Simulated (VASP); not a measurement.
# Si4HO4 in VASP: further runs

The runs below take Si4HO4 through single point, with PBE+D3(BJ).

Program: VASP 6.6.1. These are calculated values, not measurements. Logs are shortened: lines on timing, memory, paths and dates and some standing lists are left out, and cuts for length are marked.

### Step 1. The cell of the first run

The cell holds a slab with vacuum, 18 atoms: a = 8.870 Å, b = 5.349 Å, c = 20.107 Å, α = 90.00°, β = 90.00°, γ = 90.00°.

### Step 2. Single point, PBE+D3(BJ)

File INCAR:

```
SYSTEM = Si4HO4
PREC     = Accurate       ! precision mode
ENCUT    = 520            ! plane-wave cutoff, eV
EDIFF    = 1E-6           ! SCF threshold, eV
ISMEAR   = 0              ! smearing method
SIGMA    = 0.05           ! smearing width, eV
LREAL    = .False.        ! projectors in reciprocal space
LASPH    = .True.         ! aspherical terms in the spheres
NELM     = 120            ! most SCF steps
ALGO     = Normal         ! electronic algorithm
ISIF     = 2              ! what is computed and relaxed
LWAVE    = .False.        ! write WAVECAR
LCHARG   = .True.         ! write CHGCAR
LDIPOL   = .True.       
IDIPOL   = 3            
DIPOL    = 0.5 0.5 0.274
GGA      = PE             ! functional
IVDW     = 12             ! dispersion correction
LELF     = .True.         ! ELF
LVHAR    = .True.       
LVACPOTAV= .True.       
NBANDS   = 56             ! bands
GGA_COMPAT= .False.      
NELMDL   = -8
```

File KPOINTS:

```
regular mesh
0
Gamma
  3 5 1
  0 0 0
```

File POSCAR:

```
Si4HO4
1.0
    8.8696437380      0.0000000000      0.0000000000
    0.0000000000      5.3494806266      0.0000000000
    0.0000000000      0.0000000000     20.1071914814
Si O H
8 8 2
Direct
    0.0839915827      0.1250000000      0.3037317015
    0.0839915827      0.6250000000      0.3037317015
    0.5839915827      0.1250000000      0.3037317015
    0.5839915827      0.6250000000      0.3037317015
    0.3339915827      0.3750000000      0.1989337996
    0.3339915827      0.8750000000      0.1989337996
    0.8339915827      0.3750000000      0.1989337996
    0.8339915827      0.8750000000      0.1989337996
    0.1960084173      0.3750000000      0.2666255881
    0.1960084173      0.8750000000      0.2666255881
    0.6960084173      0.3750000000      0.2666255881
    0.6960084173      0.8750000000      0.2666255881
    0.9460084173      0.1250000000      0.2360399130
    0.9460084173      0.6250000000      0.2360399130
    0.4460084173      0.1250000000      0.2360399130
    0.4460084173      0.6250000000      0.2360399130
    0.6400000000     -0.0858961892      0.4529320512
    0.6400000000      0.0858961892      0.4529320512
```

Potentials or basis: VASP PAW PBE potentials, release 64 (Si, O, H).

Launch:

```
$ cat potpaw_PBE.64/Si/POTCAR potpaw_PBE.64/O/POTCAR potpaw_PBE.64/H/POTCAR > POTCAR
$ mpirun -np 1 vasp_std > vasp.out
```

OUTCAR:

```text
SYSTEM = Si4HO4
   PREC = Accurate
   ENCUT = 520
   EDIFF = 1E-6
   ISMEAR = 0
   LREAL = .False.
   LASPH = .True.
   NELM = 120
   ISIF = 2
   GGA = PE
   IVDW = 12
   NELMDL = -8
 IVDW          = 12

 ion  position               nearest neighbor table
   1  0.084  0.125  0.304-   9 1.83  10 1.83  13 1.83   2 2.67   2 2.67
   2  0.084  0.625  0.304-   9 1.83  10 1.83  14 1.83   1 2.67   1 2.67
   3  0.584  0.125  0.304-  11 1.83  12 1.83  15 1.83   4 2.67   4 2.67
   4  0.584  0.625  0.304-  11 1.83  12 1.83  16 1.83   3 2.67   3 2.67
   5  0.334  0.375  0.199-  15 1.83  16 1.83   9 1.83   6 2.67   6 2.67
   6  0.334  0.875  0.199-  15 1.83  16 1.83  10 1.83   5 2.67   5 2.67
   7  0.834  0.375  0.199-  13 1.83  14 1.83  11 1.83   8 2.67   8 2.67
   8  0.834  0.875  0.199-  13 1.83  14 1.83  12 1.83   7 2.67   7 2.67
   9  0.196  0.375  0.267-   1 1.83   2 1.83   5 1.83
  10  0.196  0.875  0.267-   1 1.83   2 1.83   6 1.83
  11  0.696  0.375  0.267-   3 1.83   4 1.83   7 1.83
  12  0.696  0.875  0.267-   3 1.83   4 1.83   8 1.83
  13  0.946  0.125  0.236-   7 1.83   8 1.83   1 1.83
  14  0.946  0.625  0.236-   7 1.83   8 1.83   2 1.83
  15  0.446  0.125  0.236-   5 1.83   6 1.83   3 1.83
  16  0.446  0.625  0.236-   5 1.83   6 1.83   4 1.83
  17  0.640  0.914  0.453-
  18  0.640  0.086  0.453-

  LATTYP: Found a simple orthorhombic cell.
 ALAT       =     5.3494806266
 B/A-ratio  =     1.6580382951
 C/A-ratio  =     3.7587184411

  Lattice vectors:

 A1 = (   0.0000000000,  -5.3494806266,   0.0000000000)
 A2 = (   8.8696437380,   0.0000000000,   0.0000000000)
 A3 = (   0.0000000000,   0.0000000000,  20.1071914814)

Analysis of symmetry for initial positions (statically):
=====================================================================
 Subroutine PRICEL returns:
 Original cell was already a primitive cell.

 Routine SETGRP: Setting up the symmetry group for a
 simple orthorhombic supercell.

 Subroutine GETGRP returns: Found  1 space group operations
 (whereof  1 operations were pure point group operations)
 out of a pool of  8 trial point group operations.

The static configuration has the point symmetry C_1 .

Analysis of symmetry for dynamics (positions and initial velocities):
=====================================================================
 Subroutine PRICEL returns:
 Original cell was already a primitive cell.

 Routine SETGRP: Setting up the symmetry group for a
 simple orthorhombic supercell.

 Subroutine GETGRP returns: Found  1 space group operations
 (whereof  1 operations were pure point group operations)
 out of a pool of  8 trial point group operations.

The dynamic configuration has the point symmetry C_1 .

 Subroutine INISYM returns: Found  1 space group operations
 (whereof  1 operations are pure point group operations),
 and found     1 'primitive' translations

----------------------------------------------------------------------------------------

                                     Primitive cell

  volume of cell :     954.0458

  direct lattice vectors                    reciprocal lattice vectors
     8.869643738  0.000000000  0.000000000     0.112744100  0.000000000  0.000000000
     0.000000000  5.349480627  0.000000000     0.000000000  0.186934035  0.000000000
     0.000000000  0.000000000 20.107191481     0.000000000  0.000000000  0.049733450

  length of vectors
     8.869643738  5.349480627 20.107191481     0.112744100  0.186934035  0.049733450

  position of ions in fractional coordinates (direct lattice)
     0.083991583  0.125000000  0.303731701
     0.083991583  0.625000000  0.303731701
     0.583991583  0.125000000  0.303731701
     0.583991583  0.625000000  0.303731701
     0.333991583  0.375000000  0.198933800
     0.333991583  0.875000000  0.198933800
[... 10 lines left out ...]
     0.640000000  0.914103811  0.452932051
     0.640000000  0.085896189  0.452932051

  ion indices of the primitive-cell ions
   primitive index   ion index
                 1           1
                 2           2
                 3           3
                 4           4
                 5           5
                 6           6
[... 10 lines left out ...]
                17          17
                18          18

----------------------------------------------------------------------------------------

 KPOINTS: regular mesh

Automatic generation of k-mesh.
 Grid dimensions read from file:
 generate k-points for:    3    5    1

 Generating k-lattice:

  Cartesian coordinates                     Fractional coordinates (reciprocal lattice)
     0.037581367  0.000000000  0.000000000     0.333333333  0.000000000  0.000000000
     0.000000000  0.037386807  0.000000000     0.000000000  0.200000000  0.000000000
     0.000000000  0.000000000  0.049733450     0.000000000  0.000000000  1.000000000

  Length of vectors
     0.037581367  0.037386807  0.049733450

  Shift w.r.t. Gamma in fractional coordinates (k-lattice)
     0.000000000  0.000000000  0.000000000

 Subroutine IBZKPT returns following result:
 ===========================================

 Found      8 irreducible k-points:

 Following reciprocal coordinates:
            Coordinates               Weight
  0.000000  0.000000  0.000000      1.000000
  0.333333  0.000000  0.000000      2.000000
  0.000000  0.200000  0.000000      2.000000
  0.333333  0.200000  0.000000      2.000000
 -0.333333  0.200000  0.000000      2.000000
  0.000000  0.400000  0.000000      2.000000
  0.333333  0.400000  0.000000      2.000000
 -0.333333  0.400000  0.000000      2.000000
   k-points           NKPTS =      8   k-points in BZ     NKDIM =      8   number of bands    NBANDS=     56
   number of dos      NEDOS =    301   number of ions     NIONS =     18
   total plane-waves  NPLWV = 420000
   dimension x,y,z NGX =    70 NGY =   40 NGZ =  150
   dimension x,y,z NGXF=   140 NGYF=   80 NGZF=  300
   ions per type =               8   8   2
   NGX,Y,Z   is equivalent  to a cutoff of  13.12, 12.43, 12.40 a.u.
   NGXF,Y,Z  is equivalent  to a cutoff of  26.24, 24.86, 24.80 a.u.
 SYSTEM =  Si4HO4
   PREC   = accura    normal or accurate (medium, high low for compatibility)
   ISTART =      0    job   : 0-new  1-cont  2-samecut
   ICHARG =      2    charge: 1-file 2-atom 10-const
   ISPIN  =      1    spin polarized calculation?
   LNONCOLLINEAR =      F non collinear calculations
   LSORBIT =      F    spin-orbit coupling
   LASPH  =      T    aspherical Exc in radial PAW
   ENCUT  =  520.0 eV  38.22 Ry    6.18 a.u.  16.49  9.95 37.39*2*pi/ulx,y,z
   NELM   =    120;   NELMIN=  2; NELMDL= -8     # of ELM steps
   EDIFF  = 0.1E-05   stopping-criterion for ELM
   LREAL  =      F    real-space projection
   EDIFFG = 0.1E-04   stopping-criterion for IOM
   NSW    =      0    number of steps for IOM
   IBRION =     -1    ionic relax: 0-MD 1-quasi-New 2-CG
   NFREE  =      0    steps in history (QN), initial steepest desc. (CG)
   ISIF   =      2    stress and relaxation
   ISYM   =      2    0-nonsym 1-usesym 2-fastsym
   POTIM  = 0.5000    time-step for ionic-motion
   TEBEG  =    0.0;   TEEND  =   0.0 temperature during run
   PSTRESS=    0.0 pullay stress
   NELECT =      82.0000    total number of electrons
   NUPDOWN=      -1.0000    fix difference up-down
   EMIN   =  10.00;   EMAX   =-10.00  energy-range for DOS
   EFERMI =   0.00;   METHOD = LEGACY
   ISMEAR =     0;   SIGMA  =   0.05  broadening in eV -4-tet -1-fermi 0-gaus
   EFERMI_NEDOS =   21; number of points for ismear=-14 and -15
   IALGO  =     38    algorithm
   IMIX   =      4    mixing-type and parameters
     AMIX     =   0.40;   BMIX     =  1.00
     AMIX_MAG =   1.60;   BMIX_MAG =  1.00
  volume/ion in A,a.u.               =      53.00       357.68
  Fermi-wavevector in a.u.,A,eV,Ry     =   0.722475  1.365280  7.101842  0.521971
  Thomas-Fermi vector in A             =   1.812447
   LORBIT       =      0    0 simple, 1 ext, 2 COOP (PROOUT), +10 PAW based schemes
   GGA     = PE    functional components
   LHFCALC =     F    Hartree Fock is set to
   AEXX    =    0.0000 exact exchange contribution
   IVDW    =    12    specifies the selected vdW correction
   LEPSILON=     F    determine dielectric tensor
   LRPA    =     F    only Hartree local field effects (RPA)
 non-spin polarized calculation
 Gauss-broadening in eV      SIGMA  =   0.05
  energy-cutoff  :      520.00
  volume of cell :      954.05
 maximum number of plane-waves:     25748
 NGX is ok and might be reduce to    70
   NGX = 33   NGY = 19   NGZ = 75

 dipolmoment           0.000000      0.000000      0.000035 electrons x Angstroem

 number of electron      81.9999961 magnetization

 dipolmoment           0.000000      0.000000     -0.002996 electrons x Angstroem

 Free energy of the ion-electron system (eV)
  ---------------------------------------------------
  ext. energy  EPLUGINS =         0.00000000
  ---------------------------------------------------
  free energy    TOTEN  =      -110.72274278 eV

  energy without entropy =     -110.72274278  energy(sigma->0) =     -110.72274278

 E-fermi :  -2.6400     XC(G=0):  -3.0542

 val. band max:       -2.9115432854   @ k =   0.0000   0.0000   0.0000
 cond. band min:      -1.4643983520   @ k =   0.0000   0.0000   0.0000
 fundamental gap:      1.4471449333
 Fermi energy:        -2.6399751016

 k-point     1 :       0.0000    0.0000    0.0000
  band No.  band energies     occupation
      1     -24.9924      2.00000
      2     -24.2049      2.00000
      3     -24.2015      2.00000
      4     -23.2278      2.00000
      5     -23.2254      2.00000
      6     -23.2096      2.00000
[... 45 lines left out ...]
     52       2.2262      0.00000
     53       2.3575      0.00000

 k-point     2 :       0.3333    0.0000    0.0000
  band No.  band energies     occupation
      1     -24.8950      2.00000
      2     -24.6167      2.00000
      3     -23.7404      2.00000
      4     -23.3599      2.00000
      5     -23.2198      2.00000
      6     -23.2178      2.00000
[... 45 lines left out ...]
     52       2.4428      0.00000
     53       2.5147      0.00000

 k-point     3 :       0.0000    0.2000    0.0000
  band No.  band energies     occupation
      1     -24.8883      2.00000
      2     -24.1220      2.00000
      3     -24.1185      2.00000
      4     -23.6524      2.00000
      5     -23.3092      2.00000
      6     -23.3057      2.00000
[... 45 lines left out ...]
     52       2.2354      0.00000
     53       2.4841      0.00000
[... 169 lines left out ...]
 k-point     7 :       0.3333    0.4000    0.0000
  band No.  band energies     occupation
      1     -24.5035      2.00000
      2     -24.2554      2.00000
      3     -24.0767      2.00000
      4     -23.8735      2.00000
      5     -23.4942      2.00000
      6     -23.2781      2.00000
[... 45 lines left out ...]
     52       2.0637      0.00000
     53       2.5727      0.00000

 k-point     8 :      -0.3333    0.4000    0.0000
  band No.  band energies     occupation
      1     -24.5035      2.00000
      2     -24.2554      2.00000
      3     -24.0767      2.00000
      4     -23.8734      2.00000
      5     -23.4942      2.00000
      6     -23.2780      2.00000
[... 45 lines left out ...]
     52       2.0735      0.00000
     53       2.5706      0.00000
 [bands above 53 left out]

------------------------ aborting loop because EDIFF is reached ----------------------------------------

 Edisp (eV)   -2.00081

 E8    (eV) :    -0.7661

  FORCE on cell =-STRESS in cart. coord.  units (eV):
  Direction    XX          YY          ZZ          XY          YZ          ZX
  --------------------------------------------------------------------------------------
  -------------------------------------------------------------------------------------
  Total      -0.14093    -3.12155     0.09209     0.01119    -0.12846     0.11051
  in kB      -0.23667    -5.24218     0.15465     0.01879    -0.21573     0.18558
  external pressure =       -1.77 kB  Pullay stress =        0.00 kB

 VOLUME and BASIS-vectors are now :
 -----------------------------------------------------------------------------
  energy-cutoff  :      520.00
  volume of cell :      954.05
      direct lattice vectors                 reciprocal lattice vectors
     8.869643738  0.000000000  0.000000000     0.112744100  0.000000000  0.000000000
     0.000000000  5.349480627  0.000000000     0.000000000  0.186934035  0.000000000
     0.000000000  0.000000000 20.107191481     0.000000000  0.000000000  0.049733450

 POSITION                                       TOTAL-FORCE (eV/Angst)
 -----------------------------------------------------------------------------------
      0.74498      0.66869      6.10719         0.003295     -0.001824      0.006438
      0.74498      3.34343      6.10719         0.001189      0.002209      0.000085
      5.17980      0.66869      6.10719        -0.076811     -0.022954     -0.065277
      5.17980      3.34343      6.10719        -0.003734      0.047490     -0.007064
      2.96239      2.00606      4.00000         0.011898     -0.013358      0.002056
      2.96239      4.68080      4.00000         0.003761      0.013104     -0.000874
[... 10 lines left out ...]
      5.67657      4.88998      9.10719         0.028581      3.377445      0.061261
      5.67657      0.45950      9.10719         0.021569     -3.417430      0.037226
 -----------------------------------------------------------------------------------
    total drift:                                0.000451     -0.000017     -0.000913

  FREE ENERGIE OF THE ION-ELECTRON SYSTEM (eV)
  ---------------------------------------------------
  free  energy   TOTEN  =      -112.7235569076 eV

  energy  without entropy=     -112.7235569076  energy(sigma->0) =     -112.72355691

 vacuum level on the upper side and lower side of the slab         2.559         2.571
```

It took 27 min on 1 thread of Oxide Virtual Turin-like, shared host; peak memory 0.93 GiB.

What came out:

```yaml
Free_energy: -112.7236 eV
Largest_force: 3.418 eV/Å
Band_gap_on_the_k_mesh: 1.45 eV
Dispersion_energy_per_atom: -0.111 eV
```

Forces in eV/Å, atoms in the order of the input:
```
Si   0.003 -0.002  0.006
Si   0.001  0.002  0.000
Si  -0.077 -0.023 -0.065
Si  -0.004  0.047 -0.007
Si   0.012 -0.013  0.002
Si   0.004  0.013 -0.001
Si   0.003  0.002 -0.004
Si   0.003  0.000  0.003
O   -0.003  0.002 -0.001
O   -0.008 -0.001  0.004
O    0.001  0.024  0.004
O    0.029 -0.003 -0.006
O   -0.006  0.001  0.005
O    0.001 -0.003  0.003
O   -0.032  0.014 -0.071
O    0.021 -0.021  0.028
H    0.029  3.377  0.061
H    0.022 -3.417  0.037
```

### Step 3. Single point, PBE+D3(BJ)

File INCAR:

```
PREC = Accurate
ENCUT = 520
EDIFF = 1E-6
ISMEAR = 0
SIGMA = 0.05
LREAL = F
LASPH = T
NELM = 120
ALGO = Normal
ISIF = 2
LWAVE = F
LCHARG = F
LDIPOL = T
IDIPOL = 3
DIPOL = 0.5 0.5 0.263
GGA = PE
IVDW = 12
NBANDS = 56
GGA_COMPAT = F
NELMDL = -8
```

File KPOINTS:

```
regular mesh
0
Gamma
  3 5 1
```

POSCAR, as its differences from that of step 2:

```diff
@@ -24,3 +24,3 @@
     0.4460084173      0.6250000000      0.2360399130
-    0.6400000000     -0.0858961892      0.4529320512
-    0.6400000000      0.0858961892      0.4529320512
+    0.6400000000     -0.1103845478      0.3579411619
+    0.6400000000      0.1103845478      0.3579411619
```

Potentials or basis: VASP PAW PBE potentials, release 64 (Si, O, H).

Launch:

```
$ cat potpaw_PBE.64/Si/POTCAR potpaw_PBE.64/O/POTCAR potpaw_PBE.64/H/POTCAR > POTCAR
$ mpirun -np 1 vasp_std > vasp.out
```

Run time: 29 min. Hardware: 1 thread of Oxide Virtual Turin-like, shared host; peak memory 0.96 GiB.

It converged, with:

* Free energy: -109.2222 eV
* Largest force: 10.427 eV/Å
* Band gap on the k mesh: 0.19 eV (least direct gap 0.71 eV)
* Dispersion energy per atom: -0.114 eV

Forces in eV/Å, atoms in the order of the input:
```
Si  -0.025  0.036 -0.021
Si  -0.012 -0.036 -0.012
Si  -3.702  2.185 -8.953
Si  -0.448 -0.751  0.077
Si  -0.030  0.024  0.190
Si  -0.022 -0.022  0.033
Si   0.068 -0.007  0.130
Si   0.003  0.060  0.003
O   -0.011 -0.005 -0.072
O   -0.002  0.026  0.001
O    0.431  0.275 -0.115
O    0.002  0.047 -1.197
O   -0.060 -0.019 -0.022
O   -0.162  0.005 -0.028
O   -0.026 -0.477 -0.337
O    0.220  0.336  0.109
H   -0.836 -1.422  0.866
H    4.613 -0.256  9.347
```

Levels at points of the mesh, in eV from the valence-band top:
| k point | band 38 | band 39 | band 40 | band 41 | band 42 | band 43 | band 44 | band 45 |
| --- | --- | --- | --- | --- | --- | --- | --- | --- |
| (0.00, 0.00, 0.00) | -1.57 | -1.13 | -1.01 | -0.59 | 0.27 | 0.53 | 0.85 | 1.04 |
